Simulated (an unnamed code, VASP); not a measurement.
# One calculation of CsCl, two programs

File INCAR:

```
  PREC = Accurate
  ENCUT = 500
  EDIFF = 1E-6
  ISMEAR = 0
  SIGMA = 0.02
  LREAL = F
  LASPH = T
  NELM = 120
  ALGO = Normal
  ISIF = 2
  LWAVE = F
  LCHARG = T
  GGA = RP
  LELF = T
  LVHAR = T
  NBANDS = 15
  GGA_COMPAT = F
```

The input KPOINTS:

```
Automatic mesh
0
Gamma
  6 6 6
```

Contents of POSCAR:

```
CsCl
1.0
    4.3414072250      0.0000000000      0.0000000000
    0.0000000000      4.3414072250      0.0000000000
    0.0000000000      0.0000000000      4.3414072250
Cs Cl
1 1
Direct
    0.0000000000      0.0000000000      0.0000000000
    0.5000000000      0.5000000000      0.5000000000
```

Input for the unnamed code:

```yaml
crystal:
  lattice:
    - [4.341407225, 0.0, 0.0]
    - [0.0, 4.341407225, 0.0]
    - [0.0, 0.0, 4.341407225]
  atoms:
    - { symbol: Cs, position: [0.0, 0.0, 0.0] }
    - { symbol: Cl, position: [0.5, 0.5, 0.5] }
basis:
  ecutwfc: 420
  ecutrho_ratio: 4
kpoints:
  mp_grid: { grid: [6, 6, 6] }
hamiltonian:
  xc: rpbe
scf:
  occupations: { method: gaussian, width: 0.02 }
output:
  forces: true
  eigenvalues: true
  stress: true
```

Alike in both runs: task single point; functional RPBE; k mesh 6 × 6 × 6; occupations gaussian, width 0.02 eV; no spin polarisation.

|  | VASP | unnamed code |
| --- | --- | --- |
| version | VASP 6.6.1 | unnamed code |
| potentials or method | VASP PAW PBE potentials, release 64 (Cs_sv, Cl), cutoff 500 eV | scalar-relativistic, plane waves, PAW |
| valence electrons in the cell | 16 | 16 |

|  | VASP | unnamed code | unnamed code less VASP |
| --- | --- | --- | --- |
| gap on the k mesh at the Fermi level (eV) | 4.93 | 4.94 | +0.010 |
| pressure (GPa) | 0.3 | 0.3 | 0.00 |

VASP's potentials were made for PBE, not for RPBE. With one functional, cell and mesh, what is left measures potentials, basis and numerics.

Spin-orbit coupling is off throughout.

Time and hardware:

- unnamed code: 2 s of wall time on 1 thread of an Intel Xeon Platinum 8259CL (Skylake/Cascade Lake), started by `dft run input.yaml --threads 1 --pin off --max-ram 2560MiB --backend cpu --events-out ev --progress --plain --runs-dir out`.

Each run was timed once on a shared host, so it is rough. A run may also have computed things that aren't shown. The unnamed code was a development build.
